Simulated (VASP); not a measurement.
# Zr in VASP: single point with PBE+D3(BJ)

Aim: the single point of Zr with PBE+D3(BJ).

Everything below comes from runs of VASP 6.6.1. Logs are shortened: lines on timing, memory, paths and dates and some standing lists are left out, and cuts for length are marked.

**1. The cell of the first run**

The cell holds a slab with vacuum, 1 atom: a = 3.231 Å, b = 3.231 Å, c = 13.000 Å, α = 90.00°, β = 90.00°, γ = 120.00°.

**2. Single point, PBE+D3(BJ)**

INCAR reads:

```
SYSTEM = Zr
  PREC = Accurate
  ENCUT = 400
  EDIFF = 1E-6
  ISMEAR = 1
  SIGMA = 0.001
  LREAL = .False.
  LASPH = .True.
  NELM = 120
  ALGO = Normal
  ISIF = 2
  LWAVE = .False.
  LCHARG = .False.
  LDIPOL = .True.
  IDIPOL = 3
  DIPOL = 0.5 0.5 0.500
  GGA = PE
  IVDW = 12
  NBANDS = 12
  GGA_COMPAT = .False.
  NELMDL = -8
```

KPOINTS reads:

```
regular mesh
0
Gamma
  15 15 1
  0 0 0
```

POSCAR reads:

```
Zr
1.0
    3.2310992960      0.0000000000      0.0000000000
   -1.6155496480      2.7982140725      0.0000000000
    0.0000000000      0.0000000000     13.0000000000
Zr
1
Direct
    0.0000000000      0.0000000000      0.5000000000
```

Potentials or basis: VASP PAW PBE potentials, release 64 (Zr_sv).

Command:

```bash
$ cat potpaw_PBE.64/Zr_sv/POTCAR > POTCAR
$ mpirun -np 1 vasp_std > vasp.out
```

OUTCAR:

```text
SYSTEM = Zr
   PREC = Accurate
   ENCUT = 400
   EDIFF = 1E-6
   ISMEAR = 1
   LREAL = .False.
   LASPH = .True.
   NELM = 120
   ISIF = 2
   GGA = PE
   IVDW = 12
   NELMDL = -8
 IVDW          = 12

 ion  position               nearest neighbor table
   1  0.000  0.000  0.500-

  LATTYP: Found a hexagonal cell.
 ALAT       =     3.2310992960
 C/A-ratio  =     4.0233984812

  Lattice vectors:

 A1 = (   3.2310992960,   0.0000000000,   0.0000000000)
 A2 = (  -1.6155496480,   2.7982140725,   0.0000000000)
 A3 = (   0.0000000000,   0.0000000000,  13.0000000000)

Analysis of symmetry for initial positions (statically):
=====================================================================
 Subroutine PRICEL returns:
 Original cell was already a primitive cell.

 Routine SETGRP: Setting up the symmetry group for a
 hexagonal supercell.

 Subroutine GETGRP returns: Found 24 space group operations
 (whereof 24 operations were pure point group operations)
 out of a pool of 24 trial point group operations.

The static configuration has the point symmetry D_6h.

Analysis of symmetry for dynamics (positions and initial velocities):
=====================================================================
 Subroutine PRICEL returns:
 Original cell was already a primitive cell.

 Routine SETGRP: Setting up the symmetry group for a
 hexagonal supercell.

 Subroutine GETGRP returns: Found 24 space group operations
 (whereof 24 operations were pure point group operations)
 out of a pool of 24 trial point group operations.

The dynamic configuration has the point symmetry D_6h.

 Subroutine INISYM returns: Found 24 space group operations
 (whereof 24 operations are pure point group operations),
 and found     1 'primitive' translations

----------------------------------------------------------------------------------------

                                     Primitive cell

  volume of cell :     117.5370

  direct lattice vectors                    reciprocal lattice vectors
     3.231099296  0.000000000  0.000000000     0.309492191  0.178685400  0.000000000
    -1.615549648  2.798214072  0.000000000     0.000000000  0.357370799  0.000000000
     0.000000000  0.000000000 13.000000000     0.000000000  0.000000000  0.076923077

  length of vectors
     3.231099296  3.231099296 13.000000000     0.357370799  0.357370799  0.076923077

  position of ions in fractional coordinates (direct lattice)
     0.000000000  0.000000000  0.500000000

  ion indices of the primitive-cell ions
   primitive index   ion index
                 1           1

[... 87 lines left out ...]
   EFERMI_NEDOS =   21; number of points for ismear=-14 and -15
   IALGO  =     38    algorithm
   IMIX   =      4    mixing-type and parameters
     AMIX     =   0.40;   BMIX     =  1.00
     AMIX_MAG =   1.60;   BMIX_MAG =  1.00
  volume/ion in A,a.u.               =     117.54       793.18
  Fermi-wavevector in a.u.,A,eV,Ry     =   0.765145  1.445914  7.965487  0.585447
  Thomas-Fermi vector in A             =   1.865201
   LORBIT       =      0    0 simple, 1 ext, 2 COOP (PROOUT), +10 PAW based schemes
   GGA     = PE    functional components
   LHFCALC =     F    Hartree Fock is set to
   AEXX    =    0.0000 exact exchange contribution
   IVDW    =    12    specifies the selected vdW correction
   LEPSILON=     F    determine dielectric tensor
   LRPA    =     F    only Hartree local field effects (RPA)
 non-spin polarized calculation
 Methfessel and Paxton  Order N= 1 SIGMA  =   0.00
  energy-cutoff  :      400.00
  volume of cell :      117.54
 maximum number of plane-waves:      2155
 NGX is ok and might be reduce to    24

 number of electron      12.0000002 magnetization

 dipolmoment           0.000000      0.000000     -0.000000 electrons x Angstroem

 Free energy of the ion-electron system (eV)
  ---------------------------------------------------
  ext. energy  EPLUGINS =         0.00000000
  ---------------------------------------------------
  free energy    TOTEN  =        -6.36399207 eV

  energy without entropy =       -6.36397879  energy(sigma->0) =       -6.36398764

 E-fermi :  -1.1236     XC(G=0):  -3.6722

 val. band max:       -1.1827702687   @ k =   0.1333   0.1333   0.0000
 cond. band min:      -1.1233506252   @ k =   0.2667   0.1333   0.0000
 fundamental gap:      0.0594196436
 Fermi energy:        -1.1235520266

 k-point     1 :       0.0000    0.0000    0.0000
  band No.  band energies     occupation
      1     -50.4209      2.00000
      2     -28.5803      2.00000
      3     -27.9891      2.00000
      4     -27.9891      2.00000
      5      -4.9587      2.00000
      6      -1.2960      2.00000
      7      -0.7134      0.00000
      8      -0.0270      0.00000
      9      -0.0270      0.00000
     10       2.0359      0.00000
     11       2.0359      0.00000
     12       2.3418      0.00000
[... 331 lines left out ...]
 k-point    24 :       0.4000    0.2000    0.0000
  band No.  band energies     occupation
      1     -50.3338      2.00000
      2     -28.5614      2.00000
      3     -28.4784      2.00000
      4     -28.2860      2.00000
      5      -2.1020      2.00000
      6      -1.5078      2.00000
      7      -0.2202      0.00000
      8       0.0823      0.00000
      9       0.6821      0.00000
     10       4.6908      0.00000
     11       5.2477      0.00000
     12       5.6219      0.00000

 [... further k-points ...]

------------------------ aborting loop because EDIFF is reached ----------------------------------------

 vacuum level on the upper side and lower side of the slab       (xc-potential included)        -0.292        -0.292

 Edisp (eV)   -0.14958

 E8    (eV) :    -0.0800

  FORCE on cell =-STRESS in cart. coord.  units (eV):
  Direction    XX          YY          ZZ          XY          YZ          ZX
  --------------------------------------------------------------------------------------
  -------------------------------------------------------------------------------------
  Total      -3.22401    -3.22401    -0.04340    -0.00000    -0.00000    -0.00000
  in kB     -43.94731   -43.94731    -0.59163    -0.00000    -0.00000    -0.00000
  external pressure =      -29.50 kB  Pullay stress =        0.00 kB

 VOLUME and BASIS-vectors are now :
 -----------------------------------------------------------------------------
  energy-cutoff  :      400.00
  volume of cell :      117.54
      direct lattice vectors                 reciprocal lattice vectors
     3.231099296  0.000000000  0.000000000     0.309492191  0.178685400  0.000000000
    -1.615549648  2.798214072  0.000000000     0.000000000  0.357370799  0.000000000
     0.000000000  0.000000000 13.000000000     0.000000000  0.000000000  0.076923077

 POSITION                                       TOTAL-FORCE (eV/Angst)
 -----------------------------------------------------------------------------------
      0.00000      0.00000      6.50000        -0.000000      0.000000      0.000000
 -----------------------------------------------------------------------------------
    total drift:                                0.000000      0.000000      0.000000

  FREE ENERGIE OF THE ION-ELECTRON SYSTEM (eV)
  ---------------------------------------------------
  free  energy   TOTEN  =        -6.5135692359 eV

  energy  without entropy=       -6.5135559609  energy(sigma->0) =       -6.51356481

 vacuum level on the upper side and lower side of the slab         2.483         2.483
```

OSZICAR:

```text
N       E                     dE             d eps       ncg     rms          rms(c)
DAV:   1     0.368632301864E+02    0.36863E+02   -0.58866E+03   936   0.640E+02
DAV:   2    -0.226439905065E+01   -0.39128E+02   -0.38113E+02   872   0.161E+02
DAV:   3    -0.667158579208E+01   -0.44072E+01   -0.43294E+01  1148   0.303E+01
DAV:   4    -0.676436417059E+01   -0.92778E-01   -0.92687E-01   776   0.508E+00
[... 12 lines left out ...]
DAV:  17    -0.636389230802E+01   -0.24836E-03   -0.35082E-05   860   0.302E-02    0.390E-03
DAV:  18    -0.636397137027E+01   -0.79062E-04   -0.66085E-06   740   0.110E-02    0.407E-03
DAV:  19    -0.636399012879E+01   -0.18759E-04   -0.27555E-06   688   0.768E-03    0.785E-04
DAV:  20    -0.636399165964E+01   -0.15308E-05   -0.15083E-07   652   0.183E-03    0.274E-04
DAV:  21    -0.636399206631E+01   -0.40667E-06   -0.60216E-08   564   0.952E-04
   1 F= -.65135692E+01 E0= -.65135648E+01  d E =-.132750E-04
```

stdout:

```text
POSCAR found type information on POSCAR Zr
 POSCAR found :  1 types and       1 ions
 scaLAPACK will be used
 LDA part: xc-table for (Slater+PW92), standard interpolation
 POSCAR, INCAR and KPOINTS ok, starting setup
 FFT: planning ... GRIDC
 FFT: planning ... GRID_SOFT
 FFT: planning ... GRID
 WAVECAR not read
 entering main loop
```

Run time: 22 s. Hardware: 1 thread of Intel Xeon 8481C, shared host; peak memory 0.21 GiB.

What came out:

* Free energy: -6.5136 eV
* Band gap on the k mesh: zero (bands 6 and 7 overlap by 0.47 eV)
* Dispersion energy per atom: -0.150 eV

The gap in the log of VASP goes by the Fermi energy; the results here count the filled bands.